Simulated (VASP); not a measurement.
# Ta (P6_322) in VASP: single point with r2SCAN

Aim: the single point of Ta with r2SCAN.

Program: VASP 6.6.1. These are calculated values, not measurements. Logs are shortened: lines on timing, memory, paths and dates and some standing lists are left out, and cuts for length are marked.

### 1 The cell of the first run

The structure is hexagonal, space group P6_322 (No. 182). Conventional cell: a = 5.016 Å, b = 5.016 Å, c = 8.401 Å, α = 90.00°, β = 90.00°, γ = 120.00°. Within 3.6 Å of Ta (site symmetry 2) lie 8 Ta at 2.70 to 2.94 Å. Within 3.6 Å of Ta (site symmetry 32) lie 6 Ta at 2.70 Å.

### 2 Single point, r2SCAN

POSCAR reads:

```
Ta
1.0
    5.0161950319      0.0000000000      0.0000000000
   -2.5080975160      4.3441523279      0.0000000000
    0.0000000000      0.0000000000      8.4010153697
Ta
8
Direct
    0.0000000000      0.3235295489      0.0000000000
    0.3235295489      0.0000000000      0.0000000000
    0.6764704511      0.6764704511      0.0000000000
    0.0000000000      0.6764704511      0.5000000000
    0.6764704511      0.0000000000      0.5000000000
    0.3235295489      0.3235295489      0.5000000000
    0.6666666667      0.3333333333      0.7500000000
    0.3333333333      0.6666666667      0.2500000000
```

INCAR.step1 reads:

```
ALGO = Normal
EDIFF = 1E-4
ENCUT = 520
GGA = PE
ISMEAR = 0
KPAR = 4
LASPH = T
LCHARG = F
LREAL = F
LWAVE = T
NBANDS = 54
NELM = 80
PREC = Accurate
SIGMA = 0.15
```

INCAR.step2 reads:

```
ALGO = Normal
EDIFF = 1E-6
ENCUT = 520
ISIF = 2
ISMEAR = 0
ISTART = 1
KPAR = 4
LASPH = T
LCHARG = F
LMIXTAU = T
LREAL = F
LWAVE = F
METAGGA = R2SCAN
NBANDS = 54
NELM = 80
PREC = Accurate
SIGMA = 0.15
```

KPOINTS reads:

```
k-points
0
Gamma
  12 12 6
```

Potentials or basis: VASP PAW PBE potentials, release 64 (Ta_pv).

Command:

```sh
cat potpaw_PBE.64/Ta_pv/POTCAR > POTCAR
cp INCAR.step1 INCAR
mpirun -np 4 vasp_std > vasp.out
cp INCAR.step2 INCAR
mpirun -np 4 vasp_std > vasp.out
```

OUTCAR:

```text
EDIFF = 1E-6
   ENCUT = 520
   ISIF = 2
   ISMEAR = 0
   ISTART = 1
   LASPH = T
   LREAL = F
   METAGGA = R2SCAN
   NELM = 80
   PREC = Accurate

 ion  position               nearest neighbor table
   1  0.000  0.324  0.000-   7 2.70   8 2.70   3 2.81   2 2.81   2 2.94   3 2.94   2 2.94   3 2.94

   2  0.324  0.000  0.000-   8 2.70   7 2.70   3 2.81   1 2.81   3 2.94   1 2.94   1 2.94   3 2.94

   3  0.676  0.676  0.000-   7 2.70   8 2.70   1 2.81   2 2.81   2 2.94   1 2.94   1 2.94   2 2.94

   4  0.000  0.676  0.500-   8 2.70   7 2.70   6 2.81   5 2.81   5 2.94   6 2.94   5 2.94   6 2.94

   5  0.676  0.000  0.500-   7 2.70   8 2.70   6 2.81   4 2.81   6 2.94   4 2.94   4 2.94   6 2.94

   6  0.324  0.324  0.500-   8 2.70   7 2.70   4 2.81   5 2.81   5 2.94   4 2.94   4 2.94   5 2.94

   7  0.667  0.333  0.750-   5 2.70   1 2.70   4 2.70   2 2.70   3 2.70   6 2.70
   8  0.333  0.667  0.250-   2 2.70   4 2.70   1 2.70   5 2.70   6 2.70   3 2.70

  LATTYP: Found a hexagonal cell.
 ALAT       =     5.0161950319
 C/A-ratio  =     1.6747784558

  Lattice vectors:

 A1 = (   5.0161950319,   0.0000000000,   0.0000000000)
 A2 = (  -2.5080975160,   4.3441523279,   0.0000000000)
 A3 = (   0.0000000000,   0.0000000000,   8.4010153697)

Analysis of symmetry for initial positions (statically):
=====================================================================
 Subroutine PRICEL returns:
 Original cell was already a primitive cell.

 Routine SETGRP: Setting up the symmetry group for a
 hexagonal supercell.

 Subroutine GETGRP returns: Found 12 space group operations
 (whereof  6 operations were pure point group operations)
 out of a pool of 24 trial point group operations.

The static configuration has the point symmetry D_3 .
 The point group associated with its full space group is D_6 .

Analysis of symmetry for dynamics (positions and initial velocities):
=====================================================================
 Subroutine PRICEL returns:
 Original cell was already a primitive cell.

 Routine SETGRP: Setting up the symmetry group for a
 hexagonal supercell.

 Subroutine GETGRP returns: Found 12 space group operations
 (whereof  6 operations were pure point group operations)
 out of a pool of 24 trial point group operations.

The dynamic configuration has the point symmetry D_3 .
 The point group associated with its full space group is D_6 .

 Subroutine INISYM returns: Found 12 space group operations
[... 115 lines left out ...]
   ISIF   =      2    stress and relaxation
   ISYM   =      2    0-nonsym 1-usesym 2-fastsym
   POTIM  = 0.5000    time-step for ionic-motion
   TEBEG  =    0.0;   TEEND  =   0.0 temperature during run
   PSTRESS=    0.0 pullay stress
   NELECT =      88.0000    total number of electrons
   NUPDOWN=      -1.0000    fix difference up-down
   EMIN   =  10.00;   EMAX   =-10.00  energy-range for DOS
   EFERMI =   0.00;   METHOD = LEGACY
   ISMEAR =     0;   SIGMA  =   0.15  broadening in eV -4-tet -1-fermi 0-gaus
   EFERMI_NEDOS =   21; number of points for ismear=-14 and -15
   IALGO  =     38    algorithm
   IMIX   =      4    mixing-type and parameters
     AMIX     =   0.40;   BMIX     =  1.00
     AMIX_MAG =   1.60;   BMIX_MAG =  1.00
  volume/ion in A,a.u.               =      22.88       154.43
  Fermi-wavevector in a.u.,A,eV,Ry     =   1.282425  2.423432 22.376330  1.644614
  Thomas-Fermi vector in A             =   2.414737
   LORBIT       =      0    0 simple, 1 ext, 2 COOP (PROOUT), +10 PAW based schemes
   METAGGA = R2SCAN    functional components
   LHFCALC =     F    Hartree Fock is set to
   AEXX    =    0.0000 exact exchange contribution
   IVDW    =     0    specifies the selected vdW correction
   LEPSILON=     F    determine dielectric tensor
   LRPA    =     F    only Hartree local field effects (RPA)
 non-spin polarized calculation
 Gauss-broadening in eV      SIGMA  =   0.15
  energy-cutoff  :      520.00
  volume of cell :      183.07
 maximum number of plane-waves:      4964
 NGX is ok and might be reduce to    40

 number of electron      87.9999991 magnetization

 Free energy of the ion-electron system (eV)
  ---------------------------------------------------
  ext. energy  EPLUGINS =         0.00000000
  ---------------------------------------------------
  free energy    TOTEN  =      -377.53650800 eV

  energy without entropy =     -377.43487637  energy(sigma->0) =     -377.48569218

 E-fermi :   3.6988     XC(G=0): -12.0315

 val. band max:        3.6972905426   @ k =   0.0833   0.0000   0.5000
 cond. band min:       3.7103907563   @ k =   0.4167   0.1667   0.3333
 fundamental gap:      0.0131002137
 Fermi energy:         3.6988323957

 k-point     1 :       0.0000    0.0000    0.0000
  band No.  band energies     occupation
      1     -32.3900      2.00000
      2     -32.0651      2.00000
      3     -31.9333      2.00000
      4     -31.9333      2.00000
      5     -31.9241      2.00000
      6     -31.9230      2.00000
[... 1357 lines left out ...]
     53       5.8290      0.00000
     54       5.8946      0.00000

 [... further k-points ...]

------------------------ aborting loop because EDIFF is reached ----------------------------------------

  FORCE on cell =-STRESS in cart. coord.  units (eV):
  Direction    XX          YY          ZZ          XY          YZ          ZX
  --------------------------------------------------------------------------------------
  -------------------------------------------------------------------------------------
  Total        0.4328405      0.4328405      0.5061532     -0.0000000      0.0000000      0.0000000
  in kB        3.7881502      3.7881502      4.4297717     -0.0000000      0.0000000      0.0000000
  external PRESSURE =       4.0020240 kB  Pullay stress =       0.0000000 kB

 VOLUME and BASIS-vectors are now :
 -----------------------------------------------------------------------------
  energy-cutoff  :      520.00
  volume of cell :      183.07
      direct lattice vectors                 reciprocal lattice vectors
     5.016195032  0.000000000  0.000000000     0.199354290  0.115097253  0.000000000
    -2.508097516  4.344152328  0.000000000     0.000000000  0.230194506  0.000000000
     0.000000000  0.000000000  8.401015370     0.000000000  0.000000000  0.119033231

 POSITION                                       TOTAL-FORCE (eV/Angst)
 -----------------------------------------------------------------------------------
     -0.81144      1.40546      0.00000        -0.003293      0.005704      0.000000
      1.62289      0.00000      0.00000         0.006587     -0.000000     -0.000000
      1.69665      2.93869      0.00000        -0.003293     -0.005704      0.000000
     -1.69665      2.93869      4.20051         0.003293     -0.005704      0.000000
      3.39331      0.00000      4.20051        -0.006587      0.000000      0.000000
      0.81144      1.40546      4.20051         0.003293      0.005704      0.000000
      2.50810      1.44805      6.30076         0.000000     -0.000000      0.000000
     -0.00000      2.89610      2.10025         0.000000     -0.000000      0.000000
 -----------------------------------------------------------------------------------
    total drift:                                0.000000     -0.000000      0.000000

  FREE ENERGIE OF THE ION-ELECTRON SYSTEM (eV)
  ---------------------------------------------------
  free  energy   TOTEN  =      -377.5365079963 eV

  energy  without entropy=     -377.4348763654  energy(sigma->0) =     -377.48569218
```

OUTCAR.step1:

```text
EDIFF = 1E-4
   ENCUT = 520
   GGA = PE
   ISMEAR = 0
[... 1622 lines left out ...]
      3.39331      0.00000      4.20051         0.047529      0.000000     -0.000000
      0.81144      1.40546      4.20051        -0.023765     -0.041161     -0.000000
      2.50810      1.44805      6.30076        -0.000000      0.000000     -0.000000
     -0.00000      2.89610      2.10025        -0.000000      0.000000     -0.000000
 -----------------------------------------------------------------------------------
    total drift:                                0.000000     -0.000000      0.000000

  FREE ENERGIE OF THE ION-ELECTRON SYSTEM (eV)
  ---------------------------------------------------
  free  energy   TOTEN  =       -83.9142959564 eV

  energy  without entropy=      -83.8036197885  energy(sigma->0) =      -83.85895787
```

OSZICAR.step1:

```text
N       E                     dE             d eps       ncg     rms          rms(c)
DAV:   1     0.909726866962E+03    0.90973E+03   -0.49132E+04  8208   0.164E+03
DAV:   2    -0.412209338306E+02   -0.95095E+03   -0.93038E+03  8928   0.489E+02
DAV:   3    -0.858813959267E+02   -0.44660E+02   -0.42763E+02 10800   0.883E+01
DAV:   4    -0.875328112804E+02   -0.16514E+01   -0.16076E+01 10376   0.141E+01
DAV:   5    -0.875889778199E+02   -0.56167E-01   -0.55837E-01 10770   0.222E+00    0.333E+01
DAV:   6    -0.847306110443E+02    0.28584E+01   -0.33885E+00  9892   0.105E+01    0.170E+01
DAV:   7    -0.840187924800E+02    0.71182E+00   -0.40136E+00 10260   0.102E+01    0.214E+00
DAV:   8    -0.839222819178E+02    0.96511E-01   -0.10085E+00 10802   0.581E+00    0.135E+00
DAV:   9    -0.839138126290E+02    0.84693E-02   -0.69157E-02 10502   0.160E+00    0.522E-01
DAV:  10    -0.839142721007E+02   -0.45947E-03   -0.50477E-03 10098   0.337E-01    0.121E-01
DAV:  11    -0.839142959564E+02   -0.23856E-04   -0.40104E-04  8016   0.118E-01
   1 F= -.83914296E+02 E0= -.83858958E+02  d E =-.110676E+00
```

It took 22 min on 4 MPI ranks of Oxide Virtual Turin-like, shared host; peak memory 0.69 GiB.

What came out:

```
Free energy            : -377.5365 eV
Pressure               : 0.4 GPa
Largest force          : 0.007 eV/Å
Band gap on the k mesh : zero (bands 44 and 45 overlap by 0.52 eV)
```

Forces on the atoms (eV/Å):
```
Ta  -0.003  0.006  0.000
Ta   0.007  0.000  0.000
Ta  -0.003 -0.006  0.000
Ta   0.003 -0.006  0.000
Ta  -0.007  0.000  0.000
Ta   0.003  0.006  0.000
Ta   0.000  0.000  0.000
Ta   0.000  0.000  0.000
```

Levels at points of the mesh, in eV from the Fermi level:
```tsv
k point	band 40	band 41	band 42	band 43	band 44	band 45	band 46	band 47	band 48	band 49
(0.00, 0.00, 0.00)	-0.42	-0.41	-0.41	-0.40	-0.21	0.08	0.09	0.09	0.50	0.84
(0.50, 0.00, 0.00)	-1.13	-0.83	-0.71	-0.69	-0.27	-0.27	-0.17	0.25	0.33	1.64
(0.00, 0.00, 0.50)	-0.62	-0.61	-0.61	-0.22	-0.22	-0.13	-0.13	0.16	0.16	0.95
(0.50, 0.00, 0.50)	-1.23	-0.97	-0.97	-0.31	-0.31	0.41	0.41	0.71	0.71	1.09
```

Caveat: the PAW data sets were made with another functional, which shifts forces and pressure a little; spin-orbit coupling is left out, which moves the levels of the heavy elements.
